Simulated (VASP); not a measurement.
Crystal: SiF.

```
CELL_PARAMETERS angstrom
3.29289 0.00000 0.00000
0.00000 3.29289 0.00000
0.00000 0.00000 3.29289
ATOMIC_POSITIONS crystal
Si 0.50000 0.50000 0.50000
F 0.00000 0.00000 0.00000
```

```yaml
Program: VASP 6.6.1
Task: relaxation of cell and atoms
Functional: PBE
Potentials_or_basis: VASP PAW PBE potentials, release 64 (Si, F)
Cutoff: 600 eV
k_mesh: 6 × 6 × 6
Occupations: gaussian, width 0.1 eV
Spin: collinear spin, ferromagnetic start
Starting_moments: "[0.0, 1.0] μB"
```

At the start: pressure -10.5 GPa; volume 17.85 Å³/atom.

Q: How do energy, volume and symmetry change on relaxing?

A: Over 4 steps the energy falls by 164.0 meV/atom and the volume is 13.85 Å³/atom (-22.4 %); space group Pm-3m (No. 221, to 0.05 Å); moment 0.00 μB per cell.

Step by step:
| step | energy change (eV) | largest force (eV/Å) | pressure (GPa) | volume (Å³) |
| --- | --- | --- | --- | --- |
| 1 | 0.0000 | 0.0000 | -10.46 | 35.71 |
| 2 | -0.2907 | 0.0000 | -4.85 | 30.02 |
| 3 | -0.3276 | 0.0000 | -0.52 | 27.93 |
| 4 | -0.3280 | 0.0000 | 0.08 | 27.71 |

Final structure:
```xyz
2
Lattice="3.0260 0.0000 0.0000 0.0000 3.0260 0.0000 0.0000 0.0000 3.0260" Properties=species:S:1:pos:R:3 pbc="T T T"
Si    1.5130    1.5130    1.5130
F     0.0000    0.0000    0.0000
```

Caveat: the volume moved by over 15 % at a fixed basis, so the end points are rough.

Time and hardware: the PBE cell relaxation behind this (2 atoms in its input) took 82 s of wall time on one MPI rank of AMD EPYC 7R13. Command: `mpirun -np 1 vasp_std > vasp.out`. The host was shared with other jobs, which can slow a run.
